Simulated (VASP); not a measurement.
# Si48H20CO in VASP: further runs

The runs below take Si48H20CO through single point, with revPBE+D3(BJ), PBE+D4, PBE+D3(BJ).

Everything below comes from runs of VASP 6.6.1. Logs are shortened: lines on timing, memory, paths and dates and some standing lists are left out, and cuts for length are marked.

### 1 The cell of the first run

The cell holds a slab with vacuum, 70 atoms: a = 10.862 Å, b = 10.862 Å, c = 23.428 Å, α = 90.00°, β = 90.00°, γ = 90.00°.

### 2 Single point, revPBE+D3(BJ)

File INCAR:

```
ALGO = Normal
EDIFF = 1E-6
ENCUT = 520
GGA = RE
GGA_COMPAT = F
ISIF = 2
ISMEAR = 0
IVDW = 12
LASPH = T
LCHARG = F
LREAL = Auto
LWAVE = F
NBANDS = 152
NELM = 120
NELMDL = -8
PREC = Accurate
SIGMA = 0.03
```

File KPOINTS:

```
k-points
0
Gamma
  1 1 1
```

File POSCAR:

```
Si48H20CO
1.0
    7.6805938572      7.6805938572      0.0000000000
   -7.6805938572      7.6805938572      0.0000000000
    0.0000000000      0.0000000000     23.4276500000
Si H O C
48 20 1 1
Direct
    0.6993574500      0.2990808300      0.4070389500
    0.8206135900      0.6805249700      0.4101049600
    0.0614597600      0.9436015300      0.4093710500
    0.3060074600      0.1928100100      0.4307107800
    0.9677224400      0.5368993900      0.4406285100
    0.2135296700      0.7853558000      0.4250596200
    0.4626214600      0.0337258400      0.4440731000
    0.5515298300      0.4461575700      0.4183311900
    0.8808611400      0.3904310200      0.3768673100
    0.8779848400      0.8730937100      0.3744705700
    0.1360007600      0.1267530200      0.3754589000
    0.3762614000      0.3640561500      0.3771295400
    0.1147811300      0.6244296200      0.3770510300
    0.3752551400      0.8889287300      0.3789364300
    0.6065832600      0.1181367400      0.3783432900
    0.6276681000      0.6207565200      0.3752603100
    0.0013514900      0.2525436000      0.3226046700
    0.0056453900      0.7484227800      0.3127246200
    0.2511745000     -0.0034041000      0.3141527900
    0.4993097900      0.2490702800      0.3147548100
    0.2490365400      0.4980675300      0.3239536500
    0.4982251100      0.7546193100      0.3235951800
    0.7448958600      0.0017444300      0.3222564900
    0.7515772600      0.4984952700      0.3131338600
    0.8736892500      0.1264807000      0.2644536000
    0.8769296600      0.6251889700      0.2572673200
    0.1254351000      0.8768720700      0.2568103500
    0.3749268500      0.1235583200      0.2577804700
    0.1266238100      0.3747816700      0.2628218600
    0.3745659500      0.6254883600      0.2650854600
    0.6250544500      0.8737146100      0.2628092600
    0.6223678000      0.3750434600      0.2582939800
    0.7503986700      0.2494895600      0.2029909600
    0.7491509300      0.7510178200      0.2022917800
   -0.0030936100      0.0032649300      0.2028307900
    0.2492954300      0.2506424800      0.2023526900
    0.0028053200      0.4979401300      0.2021090800
    0.2519198000      0.7481340800      0.2027780400
    0.5016003700     -0.0023300300      0.2021859300
    0.4971296500      0.5027176000      0.2031007400
    0.8750000000      0.3750000000      0.1455075500
    0.8750000000      0.8750000000      0.1455075500
    0.1250000000      0.1250000000      0.1455075500
    0.3750000000      0.3750000000      0.1455075500
    0.1250000000      0.6250000000      0.1455075500
    0.3750000000      0.8750000000      0.1455075500
    0.6250000000      0.1250000000      0.1455075500
    0.6250000000      0.6250000000      0.1455075500
    0.9516281900      0.2983718100      0.1067115100
    0.7983718100      0.4516281900      0.1067115100
    0.9516281900      0.7983718100      0.1067115100
    0.7983718100      0.9516281900      0.1067115100
    0.2016281900      0.0483718100      0.1067115100
    0.0483718100      0.2016281900      0.1067115100
    0.4516281900      0.2983718100      0.1067115100
    0.2983718100      0.4516281900      0.1067115100
    0.2016281900      0.5483718100      0.1067115100
    0.0483718100      0.7016281900      0.1067115100
    0.4516281900      0.7983718100      0.1067115100
    0.2983718100      0.9516281900      0.1067115100
    0.7016281900      0.0483718100      0.1067115100
    0.5483718100      0.2016281900      0.1067115100
    0.7016281900      0.5483718100      0.1067115100
    0.5483718100      0.7016281900      0.1067115100
    0.2634188600      0.7847481500      0.5775908200
    0.3419282000      0.8857581800      0.5291088700
    0.1795307100      0.9015677600      0.5400501500
    0.2573877200      0.2356298400      0.4875038400
    0.2324447800      0.7463547300      0.4931521600
    0.2558182900      0.8347489300      0.5370482100
```

Potentials or basis: VASP PAW PBE potentials, release 64 (Si, H, O, C).

On the command line:

```sh
> cat potpaw_PBE.64/Si/POTCAR potpaw_PBE.64/H/POTCAR potpaw_PBE.64/O/POTCAR potpaw_PBE.64/C/POTCAR > POTCAR
> mpirun -np 1 vasp_gam > vasp.out
```

OUTCAR:

```text
EDIFF = 1E-6
   ENCUT = 520
   GGA = RE
   ISIF = 2
   ISMEAR = 0
   IVDW = 12
   LASPH = T
   LREAL = Auto
   NELM = 120
   NELMDL = -8
   PREC = Accurate
 IVDW          = 12

 ion  position               nearest neighbor table
   1  0.699  0.299  0.407-   8 2.28  15 2.31   9 2.32  20 3.11  24 3.14
   2  0.821  0.681  0.410-  10 2.34  16 2.34   5 2.34  24 3.10  18 3.13
   3  0.061  0.944  0.409-  10 2.29  11 2.29   6 2.41  19 3.09
   4  0.306  0.193  0.431-  68 1.51  11 2.37  12 2.37   7 2.44
   5  0.968  0.537  0.441-   2 2.34   9 2.38  13 2.38
   6  0.214  0.785  0.425-  69 1.66  13 2.34  14 2.35   3 2.41
   7  0.463  0.034  0.444-  15 2.38  14 2.39   4 2.44
   8  0.552  0.446  0.418-   1 2.28  16 2.30  12 2.31
   9  0.881  0.390  0.377-   1 2.32  17 2.36  24 2.36   5 2.38
  10  0.878  0.873  0.374-   3 2.29   2 2.34  23 2.35  18 2.42
  11  0.136  0.127  0.375-   3 2.29  17 2.35   4 2.37  19 2.37
  12  0.376  0.364  0.377-   8 2.31  20 2.34  21 2.36   4 2.37
  13  0.115  0.624  0.377-   6 2.34  18 2.34  21 2.36   5 2.38
  14  0.375  0.889  0.379-  19 2.34   6 2.35  22 2.37   7 2.39
  15  0.607  0.118  0.378-   1 2.31  23 2.36  20 2.37   7 2.38
  16  0.628  0.621  0.375-   8 2.30   2 2.34  22 2.36  24 2.39
  17  0.001  0.253  0.323-  11 2.35   9 2.36  29 2.36  25 2.38
  18  0.006  0.748  0.313-  27 2.31  26 2.33  13 2.34  10 2.42   2 3.13
  19  0.251  0.997  0.314-  27 2.32  28 2.34  14 2.34  11 2.37   3 3.09
  20  0.499  0.249  0.315-  32 2.33  28 2.34  12 2.34  15 2.37   1 3.11
  21  0.249  0.498  0.324-  13 2.36  12 2.36  29 2.37  30 2.38
  22  0.498  0.755  0.324-  16 2.36  14 2.37  31 2.37  30 2.38
  23  0.745  0.002  0.322-  10 2.35  31 2.36  15 2.36  25 2.37
  24  0.752  0.498  0.313-  32 2.33  26 2.34   9 2.36  16 2.39   2 3.10   1 3.14
  25  0.874  0.126  0.264-  23 2.37  33 2.38  17 2.38  35 2.38
  26  0.877  0.625  0.257-  18 2.33  37 2.33  34 2.34  24 2.34
  27  0.125  0.877  0.257-  18 2.31  19 2.32  35 2.33  38 2.33
  28  0.375  0.124  0.258-  19 2.34  36 2.34  39 2.34  20 2.34
  29  0.127  0.375  0.263-  17 2.36  36 2.37  21 2.37  37 2.37
  30  0.375  0.625  0.265-  22 2.38  40 2.38  21 2.38  38 2.38
[... 23 lines left out ...]
  54  0.048  0.202  0.107-  43 1.49
[... 12 lines left out ...]
  67  0.180  0.902  0.540-  70 1.10
  68  0.257  0.236  0.488-   4 1.51
  69  0.232  0.746  0.493-  70 1.43   6 1.66
  70  0.256  0.835  0.537-  65 1.10  66 1.10  67 1.10  69 1.43

  LATTYP: Found a simple tetragonal cell.
 ALAT       =    10.8619999999
 C/A-ratio  =     2.1568449641

  Lattice vectors:

 A1 = (   7.6805938572,   7.6805938572,   0.0000000000)
 A2 = (  -7.6805938572,   7.6805938572,   0.0000000000)
 A3 = (   0.0000000000,   0.0000000000,  23.4276500000)

Analysis of symmetry for initial positions (statically):
=====================================================================
 Subroutine PRICEL returns:
 Original cell was already a primitive cell.

 Routine SETGRP: Setting up the symmetry group for a
 simple tetragonal supercell.

 Subroutine GETGRP returns: Found  1 space group operations
 (whereof  1 operations were pure point group operations)
 out of a pool of 16 trial point group operations.

The static configuration has the point symmetry C_1 .

Analysis of symmetry for dynamics (positions and initial velocities):
=====================================================================
 Subroutine PRICEL returns:
 Original cell was already a primitive cell.

 Routine SETGRP: Setting up the symmetry group for a
 simple tetragonal supercell.

 Subroutine GETGRP returns: Found  1 space group operations
 (whereof  1 operations were pure point group operations)
 out of a pool of 16 trial point group operations.

The dynamic configuration has the point symmetry C_1 .

 Subroutine INISYM returns: Found  1 space group operations
 (whereof  1 operations are pure point group operations),
 and found     1 'primitive' translations

----------------------------------------------------------------------------------------

[... 46 lines left out ...]
   NELECT =     222.0000    total number of electrons
   NUPDOWN=      -1.0000    fix difference up-down
   EMIN   =  10.00;   EMAX   =-10.00  energy-range for DOS
   EFERMI =   0.00;   METHOD = LEGACY
   ISMEAR =     0;   SIGMA  =   0.03  broadening in eV -4-tet -1-fermi 0-gaus
   EFERMI_NEDOS =   21; number of points for ismear=-14 and -15
   IALGO  =     38    algorithm
   IMIX   =      4    mixing-type and parameters
     AMIX     =   0.40;   BMIX     =  1.00
     AMIX_MAG =   1.60;   BMIX_MAG =  1.00
  volume/ion in A,a.u.               =      39.49       266.47
  Fermi-wavevector in a.u.,A,eV,Ry     =   0.706333  1.334776  6.788039  0.498907
  Thomas-Fermi vector in A             =   1.792086
   LORBIT       =      0    0 simple, 1 ext, 2 COOP (PROOUT), +10 PAW based schemes
   GGA     = RE    functional components
   LHFCALC =     F    Hartree Fock is set to
   AEXX    =    0.0000 exact exchange contribution
   IVDW    =    12    specifies the selected vdW correction
   LEPSILON=     F    determine dielectric tensor
   LRPA    =     F    only Hartree local field effects (RPA)
 non-spin polarized calculation
 Gauss-broadening in eV      SIGMA  =   0.03
  energy-cutoff  :      520.00
  volume of cell :     2764.07
 maximum number of plane-waves:     37192
 NGX is ok and might be reduce to    84

 number of electron     222.0000000 magnetization

 Free energy of the ion-electron system (eV)
  ---------------------------------------------------
  ext. energy  EPLUGINS =         0.00000000
  ---------------------------------------------------
  free energy    TOTEN  =      -322.89158089 eV

  energy without entropy =     -322.89158089  energy(sigma->0) =     -322.89158089

 E-fermi :  -0.7412     XC(G=0):  -4.1856

 val. band max:       -0.8861528417   @ k =   0.0000   0.0000   0.0000
 cond. band min:      -0.4100698154   @ k =   0.0000   0.0000   0.0000
 fundamental gap:      0.4760830263
 Fermi energy:        -0.7411922899

 k-point     1 :       0.0000    0.0000    0.0000
  band No.  band energies     occupation
      1     -21.6394      2.00000
      2     -13.3039      2.00000
      3     -12.5464      2.00000
      4     -11.7337      2.00000
      5     -11.6987      2.00000
      6     -11.5573      2.00000
[... 115 lines left out ...]
    122       1.1751      0.00000
    123       1.2030      0.00000
 [bands above 123 left out]

------------------------ aborting loop because EDIFF is reached ----------------------------------------

 Edisp (eV)  -25.70662

 E6    (eV) :    -8.0615

 E8    (eV) :   -17.6451

  FORCE on cell =-STRESS in cart. coord.  units (eV):
  Direction    XX          YY          ZZ          XY          YZ          ZX
  --------------------------------------------------------------------------------------
  -------------------------------------------------------------------------------------
  Total      13.89841     5.29069    -3.99513    -0.14836     0.08203    -0.20072
  in kB       8.05615     3.06672    -2.31576    -0.08600     0.04755    -0.11635
  external pressure =        2.94 kB  Pullay stress =        0.00 kB

 VOLUME and BASIS-vectors are now :
 -----------------------------------------------------------------------------
  energy-cutoff  :      520.00
  volume of cell :     2764.07
      direct lattice vectors                 reciprocal lattice vectors
     7.680593857  7.680593857  0.000000000     0.065099133  0.065099133  0.000000000
    -7.680593857  7.680593857  0.000000000    -0.065099133  0.065099133  0.000000000
     0.000000000  0.000000000 23.427650000     0.000000000  0.000000000  0.042684606

 POSITION                                       TOTAL-FORCE (eV/Angst)
 -----------------------------------------------------------------------------------
      3.07436      7.66860      9.53597         0.097569      0.009779      0.108202
      1.07596     11.52964      9.60780        -0.148462     -0.001198      0.127708
     -6.77537      7.71947      9.59060        -0.104517     -0.014049      0.098288
      0.86942      3.83121     10.09054        -0.021366      0.004148     -0.033482
      3.30898     11.55639     10.32289         0.077796      0.001523      0.000439
     -4.39196      7.67203      9.95815         0.047054     -0.013198     -0.177408
[... 62 lines left out ...]
     -3.94713      7.51776     11.55340         0.113274     -0.138648     -0.060199
     -4.44653      8.37620     12.58178        -0.084210      0.174099      0.196325
 -----------------------------------------------------------------------------------
    total drift:                               -0.014212     -0.003451      0.026323

  FREE ENERGIE OF THE ION-ELECTRON SYSTEM (eV)
  ---------------------------------------------------
  free  energy   TOTEN  =      -348.5982039034 eV

  energy  without entropy=     -348.5982039034  energy(sigma->0) =     -348.59820390
```

Run time: 31 min. Hardware: 1 thread of Oxide Virtual Turin-like, shared host; peak memory 2 GiB.

Results:

| Property | Result |
| --- | --- |
| Free energy | -348.5982 eV |
| Largest force | 0.324 eV/Å |
| Dispersion energy per atom | -0.367 eV |

Forces on the atoms (eV/Å):
```
Si   0.098  0.010  0.108
Si  -0.148 -0.001  0.128
Si  -0.105 -0.014  0.098
Si  -0.021  0.004 -0.033
Si   0.078  0.002  0.000
Si   0.047 -0.013 -0.177
Si   0.007 -0.001 -0.039
Si  -0.065  0.005  0.030
Si   0.055  0.020 -0.095
Si  -0.045  0.011 -0.083
Si  -0.013  0.040 -0.067
Si  -0.014 -0.028 -0.071
Si   0.036  0.022 -0.091
Si   0.009  0.000 -0.061
Si   0.016 -0.046 -0.080
Si  -0.044 -0.021 -0.079
Si  -0.003  0.005 -0.025
Si   0.056  0.008 -0.134
Si   0.030  0.058 -0.085
Si  -0.024 -0.073 -0.102
Si  -0.002 -0.006 -0.018
Si  -0.001  0.005 -0.022
Si  -0.002 -0.006 -0.026
Si   0.010  0.000 -0.162
Si  -0.004  0.002  0.013
Si   0.005 -0.002  0.026
Si   0.004 -0.002  0.030
Si   0.006  0.002  0.036
Si  -0.001  0.003  0.005
Si  -0.001 -0.002  0.010
Si   0.004 -0.002  0.004
Si   0.000  0.002  0.026
Si  -0.005  0.001  0.048
Si   0.003  0.001  0.053
Si   0.008 -0.001  0.048
Si   0.003 -0.002  0.049
Si  -0.003  0.001  0.049
Si  -0.004 -0.001  0.043
Si  -0.004 -0.002  0.046
Si   0.007  0.000  0.045
Si   0.208 -0.015 -0.023
Si  -0.261  0.023 -0.053
Si  -0.268  0.006 -0.058
Si  -0.232  0.022 -0.030
Si   0.271  0.062 -0.114
Si   0.291 -0.050 -0.116
Si   0.217  0.002 -0.031
Si  -0.218 -0.042 -0.013
H   -0.298 -0.023  0.024
H    0.286  0.007  0.086
H   -0.281  0.031  0.100
H    0.293 -0.005  0.017
H   -0.285 -0.037  0.096
H    0.303  0.010  0.012
H   -0.285  0.034  0.088
H    0.318 -0.024  0.021
H   -0.322  0.029  0.007
H    0.287  0.006  0.088
H   -0.319 -0.020 -0.002
H    0.287 -0.009  0.089
H   -0.292  0.012  0.014
H    0.286 -0.002  0.086
H   -0.282 -0.027  0.093
H    0.307  0.022  0.031
H    0.009 -0.014  0.028
H   -0.005 -0.010 -0.013
H   -0.015  0.000 -0.005
H    0.002 -0.001 -0.002
O    0.113 -0.139 -0.060
C   -0.084  0.174  0.196
```

Levels at points of the mesh, in eV from the Fermi level:
```
           k point  band 107  band 108  band 109  band 110  band 111  band 112  band 113  band 114  band 115  band 116
(0.00, 0.00, 0.00)     -0.84     -0.68     -0.54     -0.25     -0.15      0.33      0.47      0.91      0.99      1.00
```

Caveat: the k points lie up to 0.58 Å⁻¹ apart; there is no dipole correction, which matters where the two faces differ; the PAW data sets were made with another functional, which shifts forces and pressure a little.

### 3 Single point, PBE+D4

File INCAR:

```
PREC = Accurate
ENCUT = 520
EDIFF = 1E-6
ISMEAR = 0
SIGMA = 0.03
LREAL = Auto
LASPH = T
NELM = 120
ALGO = Normal
ISIF = 2
LWAVE = F
LCHARG = F
GGA = PE
IVDW = 13
NBANDS = 152
GGA_COMPAT = F
NELMDL = -8
```

File KPOINTS:

```
Automatic mesh
0
Gamma
  1 1 1
```

POSCAR is that of step 2.

Potentials or basis: VASP PAW PBE potentials, release 64 (Si, H, O, C).

On the command line:

```sh
> cat potpaw_PBE.64/Si/POTCAR potpaw_PBE.64/H/POTCAR potpaw_PBE.64/O/POTCAR potpaw_PBE.64/C/POTCAR > POTCAR
> mpirun -np 1 vasp_gam > vasp.out
```

Run time: 33 min. Hardware: 1 thread of Oxide Virtual Turin-like, shared host; peak memory 2 GiB.

Results (log left out):

```
Free energy                : -345.7482 eV
Largest force              : 0.318 eV/Å
Dispersion energy per atom : -0.197 eV
```

Forces in eV/Å, atoms in the order of the input:
```
Si  -0.053  0.002 -0.083
Si   0.061 -0.003 -0.115
Si   0.068  0.000 -0.094
Si   0.000 -0.001 -0.019
Si  -0.031  0.001 -0.036
Si  -0.039 -0.027 -0.082
Si  -0.008  0.001 -0.028
Si   0.031  0.003 -0.063
Si  -0.032 -0.006  0.000
Si   0.028 -0.008 -0.003
Si   0.015 -0.017 -0.010
Si   0.015  0.018 -0.005
Si  -0.031 -0.013 -0.007
Si  -0.012  0.000 -0.008
Si  -0.013  0.017 -0.005
Si   0.029  0.012  0.007
Si  -0.001 -0.004 -0.001
Si  -0.026 -0.003  0.052
Si  -0.021 -0.025  0.032
Si   0.008  0.022  0.029
Si   0.002 -0.002 -0.003
Si   0.005  0.001 -0.004
Si   0.001  0.003  0.002
Si  -0.004 -0.001  0.057
Si  -0.003  0.000  0.006
Si  -0.001  0.000  0.013
Si  -0.001 -0.001  0.012
Si   0.002  0.000  0.004
Si   0.001  0.002  0.003
Si   0.001  0.000  0.002
Si   0.003 -0.001  0.002
Si   0.004  0.001  0.013
Si   0.004  0.000  0.018
Si  -0.002  0.000  0.018
Si  -0.001 -0.001  0.016
Si  -0.002 -0.001  0.016
Si   0.002  0.000  0.016
Si   0.003  0.000  0.015
Si   0.002 -0.001  0.015
Si  -0.002 -0.001  0.015
Si   0.209 -0.016 -0.021
Si  -0.263  0.023 -0.051
Si  -0.270  0.006 -0.056
Si  -0.234  0.021 -0.028
Si   0.272  0.062 -0.113
Si   0.293 -0.051 -0.114
Si   0.218  0.002 -0.030
Si  -0.219 -0.040 -0.012
H   -0.269 -0.023  0.008
H    0.257  0.007  0.068
H   -0.252  0.031  0.081
H    0.264 -0.005  0.000
H   -0.256 -0.037  0.077
H    0.274  0.010 -0.004
H   -0.256  0.034  0.070
H    0.289 -0.024  0.004
H   -0.294  0.029 -0.010
H    0.258  0.006  0.069
H   -0.291 -0.020 -0.018
H    0.259 -0.009  0.071
H   -0.264  0.012 -0.003
H    0.257 -0.003  0.068
H   -0.253 -0.027  0.075
H    0.279  0.022  0.015
H    0.000 -0.007  0.012
H    0.000  0.003 -0.003
H   -0.006 -0.003  0.006
H    0.004  0.001 -0.005
O    0.016 -0.031 -0.057
C   -0.024  0.059  0.104
```

Levels at points of the mesh, in eV from the Fermi level:
| k point | band 109 | band 110 | band 111 | band 112 | band 113 | band 114 |
| --- | --- | --- | --- | --- | --- | --- |
| (0.00, 0.00, 0.00) | -0.54 | -0.26 | -0.16 | 0.32 | 0.46 | 0.88 |

Caveat: the k points lie up to 0.58 Å⁻¹ apart; there is no dipole correction, which matters where the two faces differ.

[end of part 1 of 2]
